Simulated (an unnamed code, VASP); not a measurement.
One calculation of NiO, two programs

Contents of POSCAR:

```
NiO
1.0
    0.0000000000      2.1135920000      2.1135920000
    2.1135920000      0.0000000000      2.1135920000
    2.1135920000      2.1135920000      0.0000000000
Ni O
1 1
Direct
    0.0000000000      0.0000000000      0.0000000000
    0.5000000000      0.5000000000      0.5000000000
```

INCAR.step1

```
PREC = Accurate
ENCUT = 520
EDIFF = 1E-5
ISMEAR = 0
SIGMA = 0.1922
LREAL = F
LASPH = T
NELM = 150
ALGO = Normal
ISIF = 2
LWAVE = T
LCHARG = F
ISPIN = 2
MAGMOM = 1.73 0.23
LORBIT = 11
LMAXMIX = 4
GGA = PE
NBANDS = 19
KPAR = 2
```

INCAR.step2

```
PREC = Accurate
ENCUT = 520
EDIFF = 1E-7
ISMEAR = 0
SIGMA = 0.1922
LREAL = F
LASPH = T
NELM = 150
ALGO = Normal
ISIF = 2
LWAVE = F
LCHARG = F
ISPIN = 2
MAGMOM = 1.73 0.23
LORBIT = 11
LMAXMIX = 4
GGA = PE
LHFCALC = T
AEXX = 0.25
PRECFOCK = Normal
ISTART = 1
NBANDS = 19
KPAR = 2
```

KPOINTS

```
Automatic mesh
0
Gamma
  7 7 7
```

Input for the unnamed code:

```yaml
crystal:
  lattice:
    - [0.0, 2.113592, 2.113592]
    - [2.113592, 0.0, 2.113592]
    - [2.113592, 2.113592, 0.0]
  atoms:
    - { symbol: Ni, position: [0.0, 0.0, 0.0], spin: 1.73 }
    - { symbol: O, position: [0.5, 0.5, 0.5], spin: 0.23 }
kpoints:
  mp_grid: { grid: [7, 7, 7], shift: [0, 0, 0] }
magnetization:
  spin_polarized: true
scf:
  occupations: { method: gaussian, width: 0.1922 }
hamiltonian:
  pseudopotentials: { kind: paw }
  xc: pbe0
basis:
  ecutwfc: 420
  fft_grid_basis: typed
output:
  forces: true
  stress: true
  eigenvalues: true
  bader: true
  populations: true
  elf: true
  write_potential: true
  volumetric_format: npy
  dos:
    e_range: [-12, 8]
    de: 0.05
    projected: { site_lists: { Ni: [Ni], O: [O] } }
```

Alike in both runs: task single point; functional PBE0; k mesh 7 × 7 × 7; occupations gaussian, width 0.1922 eV; collinear spin.

|  | VASP | unnamed code |
| --- | --- | --- |
| version | VASP 6.6.1 | unnamed code |
| potentials or method | VASP PAW PBE potentials, release 64 (Ni, O) | PAW plane waves |
| plane-wave cutoff (eV) | 520 | 420 |
| valence electrons in the cell | 16 | 24 |

VASP gave:

* gap on the k mesh at the Fermi level (eV): 3.92
* pressure (GPa): -4.8
* net moment per atom (μB): 1.00
* size of the moment on the site where the two differ most (μB): 1.75

Question: What did the unnamed code give for the same quantities?

Answer: gap on the k mesh at the Fermi level (eV): 3.99; pressure (GPa): -4.9; net moment per atom (μB): 1.00; size of the moment on the site where the two differ most (μB): 1.73.

Site moments also hang on the region over which each program counts them. With one functional, cell and mesh, what is left measures potentials, basis and numerics. VASP's potentials hold 16 valence electrons a cell and the unnamed code's 24, so a difference there can come from the potentials and not from the codes. The unnamed code's warnings: stability check not made, stress exchange threshold loose, stress scf threshold loose.
